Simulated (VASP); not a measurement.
Here is a VASP 6.6.1 calculation.

Contents of INCAR:

```
PREC     = Accurate       # precision mode
ENCUT    = 520            # plane-wave cutoff, eV
EDIFF    = 1E-6           # SCF threshold, eV
ISMEAR   = -1             # smearing method
SIGMA    = 0.05           # smearing width, eV
LREAL    = Auto         
LASPH    = T              # aspherical terms in the spheres
NELM     = 80             # most SCF steps
ALGO     = Normal         # electronic algorithm
ISIF     = 2              # what is computed and relaxed
LWAVE    = F              # write WAVECAR
LCHARG   = F              # write CHGCAR
GGA      = PE             # functional
IVDW     = 12             # dispersion correction
NELECT   = 254.0        
NBANDS   = 164            # bands
```

The input KPOINTS:

```
regular mesh
0
Gamma
  1 1 1
```

POSCAR

```
Si62P
1.0
   10.8600000000      0.0000000000      0.0000000000
    0.0000000000     10.8600000000      0.0000000000
    0.0000000000      0.0000000000     10.8600000000
Si P
62 1
Direct
    0.5009779926     -0.0014876611      0.0038505525
    0.6282233886      0.1226866483      0.1278184162
    0.7530553407      0.2498195212      0.0044260589
    0.8798619705      0.3761553407      0.1282430939
    0.7526616022     -0.0019319521      0.2528659300
    0.8806810313      0.1226418048      0.3765807551
   -0.0015965930      0.0011202578     -0.0037108656
    0.1234891344      0.1279617864      0.1196973297
    0.2545011971      0.2520286372     -0.0030178637
    0.3746730203      0.3761004604      0.1268308471
    0.4991426335      0.4962097606     -0.0026821363
    0.6231266114      0.6273601289      0.1198495396
    0.7496147330      0.7525513812     -0.0038126151
    0.8758945672      0.8748744936      0.1239094843
    0.2458187845      0.0008542357      0.2453686004
    0.3752944751      0.1227339779      0.3699836096
    0.5014968692      0.2492070902      0.2482500921
    0.6274580110      0.3756533149      0.3702424494
    0.7498880295      0.5049128913      0.2458171271
    0.8762592081      0.6249116943      0.3753014733
    0.4998533149     -0.0008239411      0.4953121547
    0.6077261510      0.1426858195      0.6172523941
    0.7510476980      0.2509760589      0.4954259669
    0.8745183241      0.3737471455      0.6246105893
    0.7360011971      0.0148910681      0.7440017495
    0.8723500000      0.1267191529      0.8718430939
    0.0032193370      0.4986855433     -0.0019895028
    0.1257083794      0.6250471455      0.1247194291
    0.2523605893      0.7474207182     -0.0018751381
    0.3749303867      0.8713622468      0.1277078269
    0.0053066298      0.2512592081      0.2537031308
    0.1309194291      0.3748058011      0.3813151934
    0.2495183241      0.5012119705      0.2521302947
    0.3757997238      0.6203453039      0.3808712707
    0.4997145488      0.7458522099      0.2533581952
    0.6284960405      0.8697348987      0.3766934622
    0.0034218232     -0.0004256906      0.5039058011
    0.1313678637      0.1274908840      0.6266539595
    0.2612617864      0.2510688766      0.5024000000
    0.4988721915      0.4896558932      0.5024417127
    0.6228413444      0.6190418048      0.6268756906
    0.7511773481      0.7468204420      0.5042833333
    0.8691904236      0.8814845304      0.6292221915
    0.2595755064      0.0066000000      0.7523314917
    0.3903275322      0.1320747698      0.8781049724
    0.6191903315      0.3601814917      0.8788316759
    0.7439806630      0.4909641805      0.7525283610
    0.8732484346      0.6218115101      0.8753780847
    0.0003131676      0.7502576427      0.2494283610
    0.1255500921      0.8747001842      0.3749065378
    0.0005562615      0.5000777164      0.5011361878
    0.1234197053      0.6274465009      0.6256417127
    0.2503625230      0.7504174033      0.5007807551
    0.3768257827      0.8760086556      0.6245104052
    0.0015147330      0.2503279006      0.7492415285
    0.1300258748      0.3759035912      0.8697008287
    0.2565033149      0.4944661142      0.7381263352
    0.3752184162      0.6205946593      0.8699500921
    0.5003979742      0.7493088398      0.7493581952
    0.6240320442      0.8786771639      0.8717483425
   -0.0030422652      0.7539021179      0.7517246777
    0.1291088398      0.8773447514      0.8755720074
    0.3970798343      0.3533144567      0.6309981584
```

Potentials or basis: VASP PAW PBE potentials, release 64 (Si, P).

Command:

```bash
$ cat potpaw_PBE.64/Si/POTCAR potpaw_PBE.64/P/POTCAR > POTCAR
$ mpirun -np 1 vasp_gam > vasp.out
```

**Question.** Estimate the dispersion energy per atom.

**Answer.** -0.315 eV.

**Question.** Estimate the largest force.

**Answer.** 0.713 eV/Å.

Forces on the atoms (eV/Å):
```
Si   0.019  0.000 -0.001
Si   0.005 -0.007  0.013
Si  -0.012 -0.019 -0.009
Si  -0.018 -0.022 -0.022
Si   0.002  0.001  0.020
Si   0.001  0.018 -0.006
Si   0.014 -0.009  0.007
Si   0.030 -0.020 -0.001
Si   0.029 -0.016  0.007
Si  -0.004  0.002  0.007
Si   0.014 -0.029  0.003
Si   0.015 -0.030 -0.003
Si   0.011 -0.014  0.006
Si   0.003 -0.003  0.008
Si   0.030  0.015  0.036
Si   0.019  0.047  0.047
Si  -0.001  0.002 -0.003
Si  -0.040 -0.024  0.041
Si  -0.013 -0.026  0.031
Si   0.001  0.003 -0.010
Si   0.027  0.032  0.047
Si   0.165 -0.163  0.163
Si  -0.025 -0.023  0.046
Si  -0.008 -0.007  0.003
Si   0.104 -0.105  0.013
Si   0.025 -0.016  0.017
Si   0.003  0.003 -0.018
Si  -0.002 -0.001 -0.011
Si  -0.005 -0.001 -0.019
Si   0.016  0.012 -0.013
Si  -0.022 -0.018 -0.052
Si  -0.073  0.000 -0.082
Si  -0.010  0.012 -0.005
Si  -0.002  0.067 -0.072
Si   0.015  0.014 -0.045
Si  -0.024  0.001 -0.007
Si   0.006  0.008 -0.010
Si  -0.002 -0.005  0.000
Si  -0.111  0.073 -0.022
Si  -0.060  0.106 -0.021
Si   0.011  0.005 -0.001
Si  -0.008  0.000 -0.015
Si   0.066 -0.066 -0.002
Si   0.006  0.003  0.003
Si   0.048  0.007 -0.019
Si  -0.011 -0.043 -0.026
Si  -0.002 -0.004 -0.001
Si   0.002 -0.003 -0.014
Si   0.005  0.000 -0.011
Si  -0.002  0.000 -0.004
Si  -0.019 -0.012 -0.020
Si   0.053 -0.057 -0.051
Si   0.016  0.017 -0.014
Si   0.006  0.010  0.005
Si  -0.012 -0.014 -0.006
Si   0.005 -0.056  0.003
Si   0.065 -0.071  0.010
Si   0.049 -0.007 -0.004
Si   0.014  0.010 -0.010
Si   0.016 -0.028  0.017
Si   0.053 -0.053 -0.006
Si   0.000 -0.004 -0.018
P   -0.486  0.513  0.097
```

Caveat: the k points lie up to 0.58 Å⁻¹ apart; the cell carries a net charge on a neutralising background, which shifts energy and pressure.

Time and hardware: the PBE+D3(BJ) single point behind this (63 atoms in its input) needed 9.1 min on one MPI rank of Intel Xeon Platinum 8259CL (Skylake/Cascade Lake). The host was shared, so the time is rough.
